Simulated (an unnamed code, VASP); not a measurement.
## Two plane-wave programs on AlN

```xyz
4
Lattice="3.1302 0.0000 0.0000 -1.5651 2.7109 0.0000 0.0000 0.0000 5.0180" Properties=species:S:1:pos:R:3 pbc="T T T"
Al    0.0000    1.8072   -0.0039
Al    1.5651    0.9036    2.5051
N     0.0000    1.8072    1.9107
N     1.5651    0.9036    4.4197
```

Alike in both runs: functional PBE; k mesh 9 × 9 × 6; no spin polarisation.

The unnamed code relaxed the structure, and its values are those at the end. VASP's run is a single point on that final structure, the one shown.

|  | VASP | unnamed code |
| --- | --- | --- |
| version | VASP 6.6.1 | unnamed code |
| potentials or method | VASP PAW PBE potentials, release 64 (Al, N) | scalar-relativistic, plane waves, PAW |
| plane-wave cutoff (eV) | 520 | 420 |
| occupations | gaussian, width 0.01 eV | fixed |
| valence electrons in the cell | 16 | 16 |

The unnamed code gave:

* gap on the k mesh at the Fermi level (eV): 4.03
* least direct gap on the mesh (eV): 4.03
* pressure (GPa): 0.0

Estimate VASP's values.

gap on the k mesh at the Fermi level (eV): 4.04; least direct gap on the mesh (eV): 4.04; pressure (GPa): -0.3.

How long it took:

|  | unnamed code | VASP |
| --- | --- | --- |
| wall time | 5.7 s | not given |
| run on | 8 threads | 1 core |
| processor | Intel Xeon Platinum 8259CL (Skylake/Cascade Lake) | virtual AMD Turin |
| launch command | `dft run input.yaml --threads 8 --pin off --max-ram 16384MiB --backend cpu --events-out ev --progress --plain --runs-dir out` | `mpirun -np 1 vasp_std > vasp.out` |

Each time is that of a single run on a shared host, so it is rough. The unnamed code's time covers its whole relaxation, of 8 steps. The unnamed code was a development build.
